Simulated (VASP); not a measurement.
# Ga2O3 (R-3c) in VASP: a series of runs

Runs on Ga2O3. Level: PBE. Tasks: single point.

Everything below comes from runs of VASP 6.6.1. Logs are shortened: lines on timing, memory, paths and dates and some standing lists are left out, and cuts for length are marked.

## 1. The cell of the first run

It takes space group R-3c (No. 167, trigonal). The conventional cell has a = 4.835 Å, b = 4.835 Å, c = 13.039 Å, α = 90.00°, β = 90.00°, γ = 120.00°. Ga (site symmetry 3) has 6 O at 1.87 to 2.01 Å within 2.5 Å. O (site symmetry 2) has 4 Ga at 1.87 to 2.01 Å and 8 O at 2.54 to 2.75 Å within 2.8 Å.

## 2. Single point, PBE (strain -3.0%)

The input, INCAR:

```
SYSTEM = Ga2O3
PREC = Accurate
ENCUT = 520
EDIFF = 1E-6
ISMEAR = -1
SIGMA = 0.02
LREAL = .False.
LASPH = .True.
NELM = 60
ALGO = Normal
ISIF = 2
LWAVE = .False.
LCHARG = .True.
GGA = PE
LELF = .True.
LVHAR = .True.
NBANDS = 55
```

The input, KPOINTS:

```
Automatic mesh
0
Gamma
  6 6 6
  0 0 0
```

The input, POSCAR:

```
Ga2O3
1.0
    2.4174919517      1.3957396291      4.3462246992
   -2.4174919517      1.3957396291      4.3462246992
    0.0000000000     -2.7914792582      4.3462246992
Ga O
4 6
Direct
    0.8553776246      0.8553776246      0.8553776246
    0.3553776246      0.3553776246      0.3553776246
    0.1446223754      0.1446223754      0.1446223754
    0.6446223754      0.6446223754      0.6446223754
    0.4462675666      0.0537324334      0.7500000000
    0.0537324334      0.7500000000      0.4462675666
    0.5537324334      0.9462675666      0.2500000000
    0.2500000000      0.5537324334      0.9462675666
    0.9462675666      0.2500000000      0.5537324334
    0.7500000000      0.4462675666      0.0537324334
```

Potentials or basis: VASP PAW PBE potentials, release 64 (Ga_d, O).

Launch:

```bash
cat potpaw_PBE.64/Ga_d/POTCAR potpaw_PBE.64/O/POTCAR > POTCAR
mpirun -np 1 vasp_std > vasp.out
```

OUTCAR:

```text
SYSTEM = Ga2O3
   PREC = Accurate
   ENCUT = 520
   EDIFF = 1E-6
   ISMEAR = -1
   LREAL = .False.
   LASPH = .True.
   NELM = 60
   ISIF = 2
   GGA = PE

 ion  position               nearest neighbor table
   1  0.855  0.855  0.855-   8 1.87   7 1.87   9 1.87   5 2.01   6 2.01  10 2.01   4 2.75   3 2.85
                             3 2.85   3 2.85
   2  0.355  0.355  0.355-   6 1.87   5 1.87  10 1.87   7 2.01   9 2.01   8 2.01   3 2.75   4 2.85
                             4 2.85   4 2.85
   3  0.145  0.145  0.145-  10 1.87   5 1.87   6 1.87   7 2.01   9 2.01   8 2.01   2 2.75   1 2.85
                             1 2.85   1 2.85
   4  0.645  0.645  0.645-   9 1.87   7 1.87   8 1.87   5 2.01   6 2.01  10 2.01   1 2.75   2 2.85
                             2 2.85   2 2.85
   5  0.446  0.054  0.750-   2 1.87   3 1.87   1 2.01   4 2.01
   6  0.054  0.750  0.446-   2 1.87   3 1.87   1 2.01   4 2.01
   7  0.554  0.946  0.250-   1 1.87   4 1.87   3 2.01   2 2.01
   8  0.250  0.554  0.946-   1 1.87   4 1.87   3 2.01   2 2.01
   9  0.946  0.250  0.554-   4 1.87   1 1.87   3 2.01   2 2.01
  10  0.750  0.446  0.054-   3 1.87   2 1.87   1 2.01   4 2.01

  LATTYP: Found a trigonal (rhomboedric) cell.
 ALAT       =     5.1654647017
 COS(alpha) =     0.5619322590

  Lattice vectors:

 A1 = (   2.4174919517,   1.3957396291,   4.3462246992)
 A2 = (  -2.4174919517,   1.3957396291,   4.3462246992)
 A3 = (   0.0000000000,  -2.7914792582,   4.3462246992)

Analysis of symmetry for initial positions (statically):
=====================================================================
 Subroutine PRICEL returns:
 Original cell was already a primitive cell.

 Routine SETGRP: Setting up the symmetry group for a
 trigonal (rhombohedral) supercell.

 Subroutine GETGRP returns: Found 12 space group operations
 (whereof  6 operations were pure point group operations)
 out of a pool of 12 trial point group operations.

The static configuration has the point symmetry S_6 .
 The point group associated with its full space group is D_3d.

Analysis of symmetry for dynamics (positions and initial velocities):
=====================================================================
 Subroutine PRICEL returns:
 Original cell was already a primitive cell.

 Routine SETGRP: Setting up the symmetry group for a
 trigonal (rhombohedral) supercell.

 Subroutine GETGRP returns: Found 12 space group operations
 (whereof  6 operations were pure point group operations)
 out of a pool of 12 trial point group operations.

The dynamic configuration has the point symmetry S_6 .
 The point group associated with its full space group is D_3d.

 Subroutine INISYM returns: Found 12 space group operations
 (whereof  6 operations are pure point group operations),
 and found     1 'primitive' translations

----------------------------------------------------------------------------------------

                                     Primitive cell

  volume of cell :      87.9899

  direct lattice vectors                    reciprocal lattice vectors
     2.417491952  1.395739629  4.346224699     0.206825921  0.119411001  0.076694915
    -2.417491952  1.395739629  4.346224699    -0.206825921  0.119411001  0.076694915
     0.000000000 -2.791479258  4.346224699     0.000000000 -0.238822003  0.076694915

  length of vectors
     5.165464702  5.165464702  5.165464702     0.250834724  0.250834724  0.250834724

  position of ions in fractional coordinates (direct lattice)
     0.855377625  0.855377625  0.855377625
     0.355377625  0.355377625  0.355377625
     0.144622375  0.144622375  0.144622375
     0.644622375  0.644622375  0.644622375
     0.446267567  0.053732433  0.750000000
     0.053732433  0.750000000  0.446267567
     0.553732433  0.946267567  0.250000000
     0.250000000  0.553732433  0.946267567
     0.946267567  0.250000000  0.553732433
     0.750000000  0.446267567  0.053732433

  ion indices of the primitive-cell ions
   primitive index   ion index
                 1           1
                 2           2
                 3           3
                 4           4
                 5           5
                 6           6
                 7           7
                 8           8
                 9           9
                10          10

----------------------------------------------------------------------------------------

 KPOINTS: Automatic mesh

Automatic generation of k-mesh.
 Grid dimensions read from file:
 generate k-points for:    6    6    6

 Generating k-lattice:

  Cartesian coordinates                     Fractional coordinates (reciprocal lattice)
     0.034470987  0.019901834  0.012782486     0.166666667 -0.000000000  0.000000000
    -0.034470987  0.019901834  0.012782486    -0.000000000  0.166666667  0.000000000
     0.000000000 -0.039803667  0.012782486     0.000000000  0.000000000  0.166666667

  Length of vectors
     0.041805787  0.041805787  0.041805787

  Shift w.r.t. Gamma in fractional coordinates (k-lattice)
     0.000000000  0.000000000  0.000000000

 Subroutine IBZKPT returns following result:
 ===========================================

 Found     32 irreducible k-points:

 Following reciprocal coordinates:
            Coordinates               Weight
  0.000000  0.000000  0.000000      1.000000
  0.166667  0.000000  0.000000      6.000000
  0.333333  0.000000  0.000000      6.000000
  0.500000  0.000000  0.000000      3.000000
  0.166667  0.166667  0.000000      6.000000
  0.333333  0.166667  0.000000     12.000000
[... 16 lines left out ...]
  0.500000  0.500000  0.166667      6.000000
 -0.333333  0.500000  0.166667     12.000000
 [... further k-points ...]
   k-points           NKPTS =     32   k-points in BZ     NKDIM =     32   number of bands    NBANDS=     55
   number of dos      NEDOS =    301   number of ions     NIONS =     10
   total plane-waves  NPLWV =  64000
   dimension x,y,z NGX =    40 NGY =   40 NGZ =   40
   dimension x,y,z NGXF=    80 NGYF=   80 NGZF=   80
   ions per type =               4   6
   NGX,Y,Z   is equivalent  to a cutoff of  12.87, 12.87, 12.87 a.u.
   NGXF,Y,Z  is equivalent  to a cutoff of  25.75, 25.75, 25.75 a.u.
 SYSTEM =  Ga2O3
   PREC   = accura    normal or accurate (medium, high low for compatibility)
   ISTART =      0    job   : 0-new  1-cont  2-samecut
   ICHARG =      2    charge: 1-file 2-atom 10-const
   ISPIN  =      1    spin polarized calculation?
   LNONCOLLINEAR =      F non collinear calculations
   LSORBIT =      F    spin-orbit coupling
   LASPH  =      T    aspherical Exc in radial PAW
   ENCUT  =  520.0 eV  38.22 Ry    6.18 a.u.   9.60  9.60  9.60*2*pi/ulx,y,z
   NELM   =     60;   NELMIN=  2; NELMDL= -5     # of ELM steps
   EDIFF  = 0.1E-05   stopping-criterion for ELM
   LREAL  =      F    real-space projection
   EDIFFG = 0.1E-04   stopping-criterion for IOM
   NSW    =      0    number of steps for IOM
   IBRION =     -1    ionic relax: 0-MD 1-quasi-New 2-CG
   NFREE  =      0    steps in history (QN), initial steepest desc. (CG)
   ISIF   =      2    stress and relaxation
   ISYM   =      2    0-nonsym 1-usesym 2-fastsym
   POTIM  = 0.5000    time-step for ionic-motion
   TEBEG  =    0.0;   TEEND  =   0.0 temperature during run
   PSTRESS=    0.0 pullay stress
   NELECT =      88.0000    total number of electrons
   NUPDOWN=      -1.0000    fix difference up-down
   EMIN   =  10.00;   EMAX   =-10.00  energy-range for DOS
   EFERMI =   0.00;   METHOD = LEGACY
   ISMEAR =    -1;   SIGMA  =   0.02  broadening in eV -4-tet -1-fermi 0-gaus
   EFERMI_NEDOS =   21; number of points for ismear=-14 and -15
   IALGO  =     38    algorithm
   IMIX   =      4    mixing-type and parameters
     AMIX     =   0.40;   BMIX     =  1.00
     AMIX_MAG =   1.60;   BMIX_MAG =  1.00
  volume/ion in A,a.u.               =       8.80        59.38
  Fermi-wavevector in a.u.,A,eV,Ry     =   1.637161  3.093786 36.467650  2.680297
  Thomas-Fermi vector in A             =   2.728347
   LORBIT       =      0    0 simple, 1 ext, 2 COOP (PROOUT), +10 PAW based schemes
   GGA     = PE    functional components
   LHFCALC =     F    Hartree Fock is set to
   AEXX    =    0.0000 exact exchange contribution
   IVDW    =     0    specifies the selected vdW correction
   LEPSILON=     F    determine dielectric tensor
   LRPA    =     F    only Hartree local field effects (RPA)
 non-spin polarized calculation
  energy-cutoff  :      520.00
  volume of cell :       87.99
 maximum number of plane-waves:      2384
 NGX is ok and might be reduce to    40

 number of electron      88.0000036 magnetization

 Free energy of the ion-electron system (eV)
  ---------------------------------------------------
  ext. energy  EPLUGINS =         0.00000000
  ---------------------------------------------------
  free energy    TOTEN  =       -58.02270547 eV

  energy without entropy =      -58.02270547  energy(sigma->0) =      -58.02270547

 E-fermi :   6.1061     XC(G=0): -12.7292

 val. band max:        5.5938554347   @ k =  -0.1667   0.1667   0.0000
 cond. band min:       9.4731063565   @ k =   0.0000   0.0000   0.0000
 fundamental gap:      3.8792509217
 Fermi energy:         6.1060932249

 k-point     1 :       0.0000    0.0000    0.0000
  band No.  band energies     occupation
      1     -14.2127      2.00000
      2     -11.8310      2.00000
      3     -11.8310      2.00000
      4     -11.8122      2.00000
      5     -11.7674      2.00000
      6     -11.7674      2.00000
[... 47 lines left out ...]
     54      17.4587      0.00000
     55      18.9976      0.00000

 k-point     2 :       0.1667    0.0000    0.0000
  band No.  band energies     occupation
      1     -14.0676      2.00000
      2     -11.9947      2.00000
      3     -11.8467      2.00000
      4     -11.8415      2.00000
      5     -11.7803      2.00000
      6     -11.7672      2.00000
[... 47 lines left out ...]
     54      18.1128      0.00000
     55      18.7715      0.00000

 k-point     3 :       0.3333    0.0000    0.0000
  band No.  band energies     occupation
      1     -13.6586      2.00000
      2     -12.4545      2.00000
      3     -11.8876      2.00000
      4     -11.8754      2.00000
      5     -11.7945      2.00000
      6     -11.7842      2.00000
[... 1152 lines left out ...]
 k-point    23 :       0.5000    0.5000    0.1667
  band No.  band energies     occupation
      1     -13.2292      2.00000
      2     -12.5476      2.00000
      3     -12.1901      2.00000
      4     -11.9549      2.00000
      5     -11.8866      2.00000
      6     -11.7831      2.00000
[... 47 lines left out ...]
     54      18.5546      0.00000
     55      18.7409      0.00000

 k-point    24 :      -0.3333    0.5000    0.1667
  band No.  band energies     occupation
      1     -12.9962      2.00000
      2     -12.6260      2.00000
      3     -12.2787      2.00000
      4     -12.1150      2.00000
      5     -11.8249      2.00000
      6     -11.7700      2.00000
[... 47 lines left out ...]
     54      18.4278      0.00000
     55      18.7663      0.00000

 [... further k-points ...]

------------------------ aborting loop because EDIFF is reached ----------------------------------------

  FORCE on cell =-STRESS in cart. coord.  units (eV):
  Direction    XX          YY          ZZ          XY          YZ          ZX
  --------------------------------------------------------------------------------------
  -------------------------------------------------------------------------------------
  Total       21.4420044     21.4420044     19.0359603      0.0000000      0.0000000      0.0000000
  in kB      390.4299200    390.4299200    346.6191076      0.0000000      0.0000000      0.0000000
  external PRESSURE =     375.8263158 kB  Pullay stress =       0.0000000 kB

 VOLUME and BASIS-vectors are now :
 -----------------------------------------------------------------------------
  energy-cutoff  :      520.00
  volume of cell :       87.99
      direct lattice vectors                 reciprocal lattice vectors
     2.417491952  1.395739629  4.346224699     0.206825921  0.119411001  0.076694915
    -2.417491952  1.395739629  4.346224699    -0.206825921  0.119411001  0.076694915
     0.000000000 -2.791479258  4.346224699     0.000000000 -0.238822003  0.076694915

 POSITION                                       TOTAL-FORCE (eV/Angst)
 -----------------------------------------------------------------------------------
      0.00000      0.00000     11.15299         0.000000     -0.000000      0.117106
      0.00000      0.00000      4.63365         0.000000     -0.000000      0.117106
      0.00000      0.00000      1.88568         0.000000     -0.000000     -0.117106
      0.00000      0.00000      8.40502         0.000000     -0.000000     -0.117106
      0.94895     -1.39574      5.43278         0.003024      0.000000     -0.000000
     -1.68322     -0.12395      5.43278        -0.001512     -0.002619     -0.000000
     -0.94895      1.39574      7.60589        -0.003024      0.000000     -0.000000
     -0.73427     -1.51969      7.60589         0.001512     -0.002619     -0.000000
      1.68322      0.12395      7.60589         0.001512      0.002619     -0.000000
      0.73427      1.51969      5.43278        -0.001512      0.002619     -0.000000
 -----------------------------------------------------------------------------------
    total drift:                               -0.000000     -0.000000      0.000000

  FREE ENERGIE OF THE ION-ELECTRON SYSTEM (eV)
  ---------------------------------------------------
  free  energy   TOTEN  =       -58.0227054741 eV

  energy  without entropy=      -58.0227054741  energy(sigma->0) =      -58.02270547
```

Wall time 4.2 min (1 thread of Intel Xeon Platinum 8259CL at 2.50GHz (Skylake/Cascade Lake), shared host); peak memory 0.3 GiB.

Results:

```
Free energy            : -58.0227 eV
Pressure               : 37.6 GPa
Largest force          : 0.117 eV/Å
Band gap on the k mesh : 3.88 eV (least direct gap 4.15 eV)
```

Forces in eV/Å, atoms in the order of the input:
```
Ga   0.000  0.000  0.117
Ga   0.000  0.000  0.117
Ga   0.000  0.000 -0.117
Ga   0.000  0.000 -0.117
O    0.003  0.000  0.000
O   -0.002 -0.003  0.000
O   -0.003  0.000  0.000
O    0.002 -0.003  0.000
O    0.002  0.003  0.000
O   -0.002  0.003  0.000
```

Stress tensor (GPa, compression positive):
```
39.04  0.00  0.00
 0.00 39.04  0.00
 0.00  0.00 34.66
```

Caveat: the cell differs from its parent crystal (strain -3.0%); the cell stands under pressure. A k mesh can miss the band edges.

## 3. Single point, PBE (strain -2.0%)

The input, INCAR:

```
SYSTEM = Ga2O3
PREC = Accurate
ENCUT = 520
EDIFF = 1E-7
ISMEAR = -1
SIGMA = 0.02
LREAL = .False.
LASPH = .True.
NELM = 60
ALGO = Normal
ISIF = 2
LWAVE = .False.
LCHARG = .False.
GGA = PE
NBANDS = 55
```

KPOINTS is that of step 2.

The input, POSCAR:

```
Ga2O3
1.0
    2.4424145492      1.4101286974      4.3910311394
   -2.4424145492      1.4101286974      4.3910311394
    0.0000000000     -2.8202573949      4.3910311394
Ga O
4 6
Direct
    0.8553745944      0.8553745944      0.8553745944
    0.3553745944      0.3553745944      0.3553745944
    0.1446254056      0.1446254056      0.1446254056
    0.6446254056      0.6446254056      0.6446254056
    0.4463011537      0.0536988463      0.7500000000
    0.0536988463      0.7500000000      0.4463011537
    0.5536988463      0.9463011537      0.2500000000
    0.2500000000      0.5536988463      0.9463011537
    0.9463011537      0.2500000000      0.5536988463
    0.7500000000      0.4463011537      0.0536988463
```

Potentials or basis: VASP PAW PBE potentials, release 64 (Ga_d, O).

Launch:

```bash
cat potpaw_PBE.64/Ga_d/POTCAR potpaw_PBE.64/O/POTCAR > POTCAR
mpirun -np 1 vasp_std > vasp.out
```

It took 5.2 min on 1 thread of Intel Xeon Platinum 8259CL at 2.50GHz (Skylake/Cascade Lake), shared host; peak memory 0.3 GiB.

It converged, with:

```
Free energy            : -58.5814 eV
Pressure               : 27.3 GPa
Largest force          : 0.103 eV/Å
Band gap on the k mesh : 3.52 eV (least direct gap 3.81 eV)
```

Forces on the atoms (eV/Å):
```
Ga   0.000  0.000  0.103
Ga   0.000  0.000  0.103
Ga   0.000  0.000 -0.103
Ga   0.000  0.000 -0.103
O    0.008  0.000  0.000
O   -0.004 -0.007  0.000
O   -0.008  0.000  0.000
O    0.004 -0.007  0.000
O    0.004  0.007  0.000
O   -0.004  0.007  0.000
```

Stress tensor (GPa, compression positive):
```
28.34  0.00  0.00
 0.00 28.34  0.00
 0.00  0.00 25.15
```

Levels at points of the mesh, in eV from the valence-band top:
```csv
k point,band 41,band 42,band 43,band 44,band 45,band 46,band 47,band 48
"(0.00, 0.00, 0.00)",-0.29,-0.29,-0.29,-0.29,3.52,7.29,7.30,9.57
"(0.50, 0.00, 0.00)",-1.08,-1.08,-0.16,-0.16,7.06,7.06,7.36,7.36
"(0.50, 0.50, 0.00)",-0.91,-0.70,-0.24,-0.14,7.28,7.43,8.20,8.47
"(0.50, 0.50, 0.50)",-0.31,-0.31,-0.31,-0.31,6.53,6.53,8.47,8.47
```

Caveat: the cell differs from its parent crystal (strain -2.0%); the cell stands under pressure. A k mesh can miss the band edges.

(Part 1 of 2 ends here.)
